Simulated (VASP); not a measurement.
# BAs (F-43m) in VASP: further runs

The runs below take BAs through single point, with PBE.

Program: VASP 6.6.1. These are calculated values, not measurements. Logs are shortened: lines on timing, memory, paths and dates and some standing lists are left out, and cuts for length are marked.

### 1 The cell of the first run

Symmetry: F-43m, No. 216, cubic system. Conventional cell: a = 4.857 Å, b = 4.857 Å, c = 4.857 Å, α = 90.00°, β = 90.00°, γ = 90.00°. Within 2.8 Å of B (site symmetry -43m) lie 4 As at 2.10 Å. Within 2.8 Å of As (site symmetry -43m) lie 4 B at 2.10 Å.

### 2 Single point, PBE (14.32 Å³/atom)

Contents of INCAR:

```
SYSTEM = BAs
  ALGO = Normal
  EDIFF = 1E-6
  ENCUT = 500
  GGA = PE
  GGA_COMPAT = .False.
  ISIF = 2
  ISMEAR = 0
  LASPH = .True.
  LCHARG = .False.
  LREAL = .False.
  LWAVE = .False.
  NBANDS = 11
  NELM = 120
  PREC = Accurate
  SIGMA = 0.02
```

Contents of KPOINTS:

```
k-points
0
Gamma
  10 10 10
  0 0 0
```

Contents of POSCAR:

```
BAs
1.0
    0.0000000000      2.4284211491      2.4284211491
    2.4284211491      0.0000000000      2.4284211491
    2.4284211491      2.4284211491      0.0000000000
B As
1 1
Direct
    0.0000000000      0.0000000000      0.0000000000
    0.2500000000      0.2500000000      0.2500000000
```

Potentials or basis: VASP PAW PBE potentials, release 64 (B, As).

Launch:

```console
$ cat potpaw_PBE.64/B/POTCAR potpaw_PBE.64/As/POTCAR > POTCAR
$ mpirun -np 1 vasp_std > vasp.out
```

OUTCAR:

```text
SYSTEM = BAs
   EDIFF = 1E-6
   ENCUT = 500
   GGA = PE
   ISIF = 2
   ISMEAR = 0
   LASPH = .True.
   LREAL = .False.
   NELM = 120
   PREC = Accurate

 ion  position               nearest neighbor table
   1  0.000  0.000  0.000-   2 2.10   2 2.10   2 2.10   2 2.10
   2  0.250  0.250  0.250-   1 2.10   1 2.10   1 2.10   1 2.10

  LATTYP: Found a face centered cubic cell.
 ALAT       =     4.8568422982

  Lattice vectors:

 A1 = (   0.0000000000,   2.4284211491,   2.4284211491)
 A2 = (   2.4284211491,   0.0000000000,   2.4284211491)
 A3 = (   2.4284211491,   2.4284211491,   0.0000000000)

Analysis of symmetry for initial positions (statically):
=====================================================================
 Subroutine PRICEL returns:
 Original cell was already a primitive cell.

 Routine SETGRP: Setting up the symmetry group for a
 face centered cubic supercell.

 Subroutine GETGRP returns: Found 24 space group operations
 (whereof 24 operations were pure point group operations)
 out of a pool of 48 trial point group operations.

The static configuration has the point symmetry T_d .

Analysis of symmetry for dynamics (positions and initial velocities):
=====================================================================
 Subroutine PRICEL returns:
 Original cell was already a primitive cell.

 Routine SETGRP: Setting up the symmetry group for a
 face centered cubic supercell.

 Subroutine GETGRP returns: Found 24 space group operations
 (whereof 24 operations were pure point group operations)
 out of a pool of 48 trial point group operations.

The dynamic configuration has the point symmetry T_d .

 Subroutine INISYM returns: Found 24 space group operations
 (whereof 24 operations are pure point group operations),
 and found     1 'primitive' translations

----------------------------------------------------------------------------------------

                                     Primitive cell

  volume of cell :      28.6419

  direct lattice vectors                    reciprocal lattice vectors
     0.000000000  2.428421149  2.428421149    -0.205895094  0.205895094  0.205895094
     2.428421149  0.000000000  2.428421149     0.205895094 -0.205895094  0.205895094
     2.428421149  2.428421149  0.000000000     0.205895094  0.205895094 -0.205895094

  length of vectors
     3.434306124  3.434306124  3.434306124     0.356620763  0.356620763  0.356620763

  position of ions in fractional coordinates (direct lattice)
     0.000000000  0.000000000  0.000000000
     0.250000000  0.250000000  0.250000000

  ion indices of the primitive-cell ions
   primitive index   ion index
                 1           1
                 2           2

----------------------------------------------------------------------------------------

 KPOINTS: k-points

Automatic generation of k-mesh.
 Grid dimensions read from file:
 generate k-points for:   10   10   10

 Generating k-lattice:

  Cartesian coordinates                     Fractional coordinates (reciprocal lattice)
    -0.020589509  0.020589509  0.020589509     0.100000000  0.000000000  0.000000000
     0.020589509 -0.020589509  0.020589509     0.000000000  0.100000000  0.000000000
     0.020589509  0.020589509 -0.020589509     0.000000000  0.000000000  0.100000000

  Length of vectors
     0.035662076  0.035662076  0.035662076

  Shift w.r.t. Gamma in fractional coordinates (k-lattice)
     0.000000000  0.000000000  0.000000000

 Subroutine IBZKPT returns following result:
 ===========================================

 Found     47 irreducible k-points:

 Following reciprocal coordinates:
            Coordinates               Weight
  0.000000  0.000000  0.000000      1.000000
  0.100000  0.000000  0.000000      8.000000
  0.200000  0.000000  0.000000      8.000000
  0.300000  0.000000  0.000000      8.000000
  0.400000  0.000000  0.000000      8.000000
  0.500000  0.000000  0.000000      4.000000
[... 16 lines left out ...]
  0.300000  0.300000  0.000000      6.000000
  0.400000  0.300000  0.000000     24.000000
 [... further k-points ...]
   k-points           NKPTS =     47   k-points in BZ     NKDIM =     47   number of bands    NBANDS=     11
   number of dos      NEDOS =    301   number of ions     NIONS =      2
   total plane-waves  NPLWV =  21952
   dimension x,y,z NGX =    28 NGY =   28 NGZ =   28
   dimension x,y,z NGXF=    56 NGYF=   56 NGZF=   56
   ions per type =               1   1
   NGX,Y,Z   is equivalent  to a cutoff of  13.55, 13.55, 13.55 a.u.
   NGXF,Y,Z  is equivalent  to a cutoff of  27.11, 27.11, 27.11 a.u.
 SYSTEM =  BAs
   PREC   = accura    normal or accurate (medium, high low for compatibility)
   ISTART =      0    job   : 0-new  1-cont  2-samecut
   ICHARG =      2    charge: 1-file 2-atom 10-const
   ISPIN  =      1    spin polarized calculation?
   LNONCOLLINEAR =      F non collinear calculations
   LSORBIT =      F    spin-orbit coupling
   LASPH  =      T    aspherical Exc in radial PAW
   ENCUT  =  500.0 eV  36.75 Ry    6.06 a.u.   6.26  6.26  6.26*2*pi/ulx,y,z
   NELM   =    120;   NELMIN=  2; NELMDL= -5     # of ELM steps
   EDIFF  = 0.1E-05   stopping-criterion for ELM
   LREAL  =      F    real-space projection
   EDIFFG = 0.1E-04   stopping-criterion for IOM
   NSW    =      0    number of steps for IOM
   IBRION =     -1    ionic relax: 0-MD 1-quasi-New 2-CG
   NFREE  =      0    steps in history (QN), initial steepest desc. (CG)
   ISIF   =      2    stress and relaxation
   ISYM   =      2    0-nonsym 1-usesym 2-fastsym
   POTIM  = 0.5000    time-step for ionic-motion
   TEBEG  =    0.0;   TEEND  =   0.0 temperature during run
   PSTRESS=    0.0 pullay stress
   NELECT =       8.0000    total number of electrons
   NUPDOWN=      -1.0000    fix difference up-down
   EMIN   =  10.00;   EMAX   =-10.00  energy-range for DOS
   EFERMI =   0.00;   METHOD = LEGACY
   ISMEAR =     0;   SIGMA  =   0.02  broadening in eV -4-tet -1-fermi 0-gaus
   EFERMI_NEDOS =   21; number of points for ismear=-14 and -15
   IALGO  =     38    algorithm
   IMIX   =      4    mixing-type and parameters
     AMIX     =   0.40;   BMIX     =  1.00
     AMIX_MAG =   1.60;   BMIX_MAG =  1.00
  volume/ion in A,a.u.               =      14.32        96.64
  Fermi-wavevector in a.u.,A,eV,Ry     =   1.070132  2.022257 15.581164  1.145183
  Thomas-Fermi vector in A             =   2.205833
   LORBIT       =      0    0 simple, 1 ext, 2 COOP (PROOUT), +10 PAW based schemes
   GGA     = PE    functional components
   LHFCALC =     F    Hartree Fock is set to
   AEXX    =    0.0000 exact exchange contribution
   IVDW    =     0    specifies the selected vdW correction
   LEPSILON=     F    determine dielectric tensor
   LRPA    =     F    only Hartree local field effects (RPA)
 non-spin polarized calculation
 Gauss-broadening in eV      SIGMA  =   0.02
  energy-cutoff  :      500.00
  volume of cell :       28.64
 maximum number of plane-waves:       745
 NGX is ok and might be reduce to    28

 number of electron       7.9999999 magnetization

 Free energy of the ion-electron system (eV)
  ---------------------------------------------------
  ext. energy  EPLUGINS =         0.00000000
  ---------------------------------------------------
  free energy    TOTEN  =       -11.40650401 eV

  energy without entropy =      -11.40650401  energy(sigma->0) =      -11.40650401

 E-fermi :   5.7408     XC(G=0): -10.3700

 val. band max:        5.5889300466   @ k =   0.0000   0.0000   0.0000
 cond. band min:       6.8143479945   @ k =   0.4000   0.4000   0.0000
 fundamental gap:      1.2254179479
 Fermi energy:         5.7408486783

 k-point     1 :       0.0000    0.0000    0.0000
  band No.  band energies     occupation
      1      -9.3684      2.00000
      2       5.5889      2.00000
      3       5.5889      2.00000
      4       5.5889      2.00000
      5       8.8047      0.00000
      6       8.8047      0.00000
      7       8.8047      0.00000
      8       9.6527      0.00000
      9      14.9371      0.00000
     10      18.3414      0.00000
     11      18.3414      0.00000

 k-point     2 :       0.1000    0.0000    0.0000
  band No.  band energies     occupation
      1      -9.2117      2.00000
      2       4.2199      2.00000
      3       5.3044      2.00000
      4       5.3044      2.00000
      5       8.8343      0.00000
      6       9.1809      0.00000
      7       9.1809      0.00000
      8      10.6506      0.00000
      9      15.5479      0.00000
     10      17.3341      0.00000
     11      17.3341      0.00000

 k-point     3 :       0.2000    0.0000    0.0000
  band No.  band energies     occupation
      1      -8.7503      2.00000
      2       1.9344      2.00000
      3       4.7578      2.00000
      4       4.7578      2.00000
      5       8.5508      0.00000
      6       9.8712      0.00000
      7       9.8712      0.00000
      8      12.3681      0.00000
      9      16.5377      0.00000
     10      16.6386      0.00000
     11      16.6386      0.00000

 k-point     4 :       0.3000    0.0000    0.0000
  band No.  band energies     occupation
      1      -8.0225      2.00000
      2      -0.2630      2.00000
      3       4.2714      2.00000
      4       4.2714      2.00000
      5       8.2562      0.00000
      6      10.2826      0.00000
      7      10.2826      0.00000
      8      13.7493      0.00000
      9      16.6581      0.00000
     10      17.0402      0.00000
     11      17.0402      0.00000

 k-point     5 :       0.4000    0.0000    0.0000
  band No.  band energies     occupation
      1      -7.1634      2.00000
      2      -2.0434      2.00000
      3       3.9584      2.00000
      4       3.9584      2.00000
      5       8.0624      0.00000
      6      10.3367      0.00000
      7      10.3367      0.00000
      8      14.3048      0.00000
      9      17.2895      0.00000
     10      18.4646      0.00000
     11      18.4646      0.00000
[... 211 lines left out ...]
 k-point    21 :      -0.3000    0.2000    0.0000
  band No.  band energies     occupation
      1      -6.9569      2.00000
      2      -1.2328      2.00000
      3       1.1794      2.00000
      4       3.7294      2.00000
      5       8.9926      0.00000
      6      11.3734      0.00000
      7      11.5813      0.00000
      8      13.4244      0.00000
      9      16.1548      0.00000
     10      17.3696      0.00000
     11      20.4201      0.00000

 k-point    22 :      -0.2000    0.2000    0.0000
  band No.  band energies     occupation
      1      -7.7719      2.00000
      2       0.2454      2.00000
      3       1.7232      2.00000
      4       4.3558      2.00000
      5       9.3304      0.00000
      6      10.5763      0.00000
      7      11.3957      0.00000
      8      12.3524      0.00000
      9      15.4036      0.00000
     10      17.8965      0.00000
     11      19.2664      0.00000

 k-point    23 :       0.3000    0.3000    0.0000
  band No.  band energies     occupation
      1      -7.5452      2.00000
      2       0.4430      2.00000
      3       2.5641      2.00000
      4       2.5641      2.00000
      5       7.0183      0.00000
      6       9.2114      0.00000
      7      13.7317      0.00000
      8      13.7317      0.00000
      9      16.1521      0.00000
     10      20.0960      0.00000
     11      20.4252      0.00000

 k-point    24 :       0.4000    0.3000    0.0000
  band No.  band energies     occupation
      1      -6.8593      2.00000
      2      -0.7377      2.00000
      3       1.8157      2.00000
      4       2.2801      2.00000
      5       7.3099      0.00000
      6       8.9622      0.00000
      7      14.0774      0.00000
      8      14.3344      0.00000
      9      17.2153      0.00000
     10      20.7846      0.00000
     11      21.1412      0.00000

 [... further k-points ...]

------------------------ aborting loop because EDIFF is reached ----------------------------------------

  FORCE on cell =-STRESS in cart. coord.  units (eV):
  Direction    XX          YY          ZZ          XY          YZ          ZX
  --------------------------------------------------------------------------------------
  -------------------------------------------------------------------------------------
  Total       -0.5605209     -0.5605209     -0.5605209      0.0000000      0.0000000     -0.0000000
  in kB      -31.3545336    -31.3545336    -31.3545336      0.0000000      0.0000000     -0.0000000
  external PRESSURE =     -31.3545336 kB  Pullay stress =       0.0000000 kB

 VOLUME and BASIS-vectors are now :
 -----------------------------------------------------------------------------
  energy-cutoff  :      500.00
  volume of cell :       28.64
      direct lattice vectors                 reciprocal lattice vectors
     0.000000000  2.428421149  2.428421149    -0.205895094  0.205895094  0.205895094
     2.428421149  0.000000000  2.428421149     0.205895094 -0.205895094  0.205895094
     2.428421149  2.428421149  0.000000000     0.205895094  0.205895094 -0.205895094

 POSITION                                       TOTAL-FORCE (eV/Angst)
 -----------------------------------------------------------------------------------
      0.00000      0.00000      0.00000         0.000000      0.000000      0.000000
      1.21421      1.21421      1.21421        -0.000000     -0.000000     -0.000000
 -----------------------------------------------------------------------------------
    total drift:                               -0.000000     -0.000000     -0.000000

  FREE ENERGIE OF THE ION-ELECTRON SYSTEM (eV)
  ---------------------------------------------------
  free  energy   TOTEN  =       -11.4065040076 eV

  energy  without entropy=      -11.4065040076  energy(sigma->0) =      -11.40650401
```

Run time: 14 s. Hardware: 1 thread of Intel Xeon 8481C, shared host; peak memory 0.16 GiB.

Results:

| Property | Result |
| --- | --- |
| Free energy | -11.4065 eV |
| Pressure | -3.1 GPa |
| Band gap on the k mesh | 1.23 eV (least direct gap 3.22 eV) |

Caveat: the cell stands under tension.

### 3 Single point, PBE

This run uses another cell than the first one, of 13.90 Å³/atom.

Contents of INCAR:

```
SYSTEM = BAs
ALGO     = Normal         ! electronic algorithm
EDIFF    = 1E-6           ! SCF threshold, eV
ENCUT    = 500            ! plane-wave cutoff, eV
GGA      = PE             ! functional
GGA_COMPAT= .False.      
ISIF     = 2              ! what is computed and relaxed
ISMEAR   = 0              ! smearing method
LASPH    = .True.         ! aspherical terms in the spheres
LCHARG   = .False.        ! write CHGCAR
LREAL    = .False.        ! projectors in reciprocal space
LWAVE    = .False.        ! write WAVECAR
NBANDS   = 11             ! bands
NELM     = 120            ! most SCF steps
PREC     = Accurate       ! precision mode
SIGMA    = 0.02           ! smearing width, eV
```

KPOINTS is that of step 2.

Contents of POSCAR:

```
BAs
1.0
    0.0000000000      2.4046115654      2.4046115654
    2.4046115654      0.0000000000      2.4046115654
    2.4046115654      2.4046115654      0.0000000000
B As
1 1
Direct
    0.0000000000      0.0000000000      0.0000000000
    0.2500000000      0.2500000000      0.2500000000
```

Potentials or basis: VASP PAW PBE potentials, release 64 (B, As).

Launch:

```console
$ cat potpaw_PBE.64/B/POTCAR potpaw_PBE.64/As/POTCAR > POTCAR
$ mpirun -np 1 vasp_std > vasp.out
```

It took 19 s on 1 thread of Intel Xeon 8481C, shared host; peak memory 0.16 GiB.

The run converged. Its results:

```yaml
Free_energy: -11.4132 eV
Pressure: 0.6 GPa
Band_gap_on_the_k_mesh: 1.20 eV (least direct gap 3.25 eV)
```

Levels at points of the mesh, in eV from the valence-band top:
```
           k point  band 1  band 2  band 3  band 4  band 5  band 6  band 7  band 8  band 9
(0.00, 0.00, 0.00)  -15.22    0.00    0.00    0.00    3.25    3.25    3.25    4.43    9.49
(0.50, 0.00, 0.00)  -12.42   -8.64   -1.79   -1.79    2.58    4.76    4.76    8.82   12.57
(0.50, 0.50, 0.00)  -11.13   -8.42   -4.00   -4.00    1.45    1.46   11.17   11.17   12.68
```

A k mesh can miss the band edges. Expect the measured gap to be larger: semilocal functionals such as PBE lack the derivative discontinuity.
